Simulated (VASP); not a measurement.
Wanted: the native input for a VASP 6.6.1 run.

```yaml
Task: single point
Functional: PBE
Potentials_or_basis: VASP PAW PBE potentials, release 64 (Al, Co)
Cutoff: 520 eV
k_mesh: 14 × 14 × 14
Occupations: gaussian, width 0.1 eV
Spin: no spin polarisation
Dipole_correction: no
Further_INCAR_settings: ALGO = Fast; EDIFF = 1e-07; NBANDS = 18
```

The structure of Al4Co lies in POSCAR:

```
Al4Co
1.0
   -1.3907006263      1.3907006263      9.4362573064
    1.3907006263     -1.3907006263      9.4362573064
    1.3907006263      1.3907006263     -9.4362573064
Al Co
4 1
Direct
    0.8065798692      0.8065798692      0.0000000000
    0.4205365608      0.4205365608      0.0000000000
    0.1934201308      0.1934201308      0.0000000000
    0.5794634392      0.5794634392      0.0000000000
    0.0000000000      0.0000000000      0.0000000000
```

These files were run (other wordings do the same):

INCAR

```
PREC     = Accurate       # precision mode
ENCUT    = 520            # plane-wave cutoff, eV
EDIFF    = 1E-7           # SCF threshold, eV
ISMEAR   = 0              # smearing method
SIGMA    = 0.1            # smearing width, eV
LREAL    = False          # projectors in reciprocal space
LASPH    = True           # aspherical terms in the spheres
NELM     = 80             # most SCF steps
ALGO     = Fast           # electronic algorithm
ISIF     = 2              # what is computed and relaxed
LWAVE    = False          # write WAVECAR
LCHARG   = False          # write CHGCAR
GGA      = PE             # functional
NBANDS   = 18             # bands
```

KPOINTS

```
regular mesh
0
Gamma
  14 14 14
```

Potentials or basis: VASP PAW PBE potentials, release 64 (Al, Co).

Run with:

```console
$ cat potpaw_PBE.64/Al/POTCAR potpaw_PBE.64/Co/POTCAR > POTCAR
$ mpirun -np 1 vasp_std > vasp.out
```

It gave:

```
Pressure               : -0.1 GPa
Largest force          : 0.005 eV/Å
Band gap on the k mesh : zero (an odd number of electrons rules out a gap without spin polarisation)
```

Caveat: the run has no spin polarisation.

It took 42 min on 1 thread of AMD EPYC 9R45 96-Core Processor (Zen 5), with other jobs on the host, peak memory 0.94 GiB.
